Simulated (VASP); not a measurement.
B4W8C (a cell with a defect), 13 atoms in the cell. The cell holds a defect, 13 atoms: a = 5.567 Å, b = 5.567 Å, c = 4.766 Å, α = 90.00°, β = 90.00°, γ = 90.00°. 

```yaml
Program: VASP 6.6.1
Task: single point
Functional: LDA
Potentials_or_basis: VASP PAW LDA potentials, release 64 (B, W_sv, C)
Cutoff: 520 eV
k_mesh: 2 × 2 × 2
Occupations: fermi-dirac, width 0.15 eV
Spin: no spin polarisation
Dipole_correction: no
Further_INCAR_settings: ALGO = Normal; EDIFF = 1e-06; NBANDS = 76
```

Potentials or basis: VASP PAW LDA potentials, release 64 (B, W_sv, C).

Command:

```console
$ cat potpaw_LDA.64/B/POTCAR potpaw_LDA.64/W_sv/POTCAR potpaw_LDA.64/C/POTCAR > POTCAR
$ mpirun -np 1 vasp_std > vasp.out
```

Hardware: 1 thread of Intel Xeon 8481C (shared host).

Task: How long does it take, and how much memory?

Result: Run time: 2.6 min on 1 thread of Intel Xeon 8481C, with other jobs on the host, peak memory 0.23 GiB. Counts: scf iterations 16, k points 8.
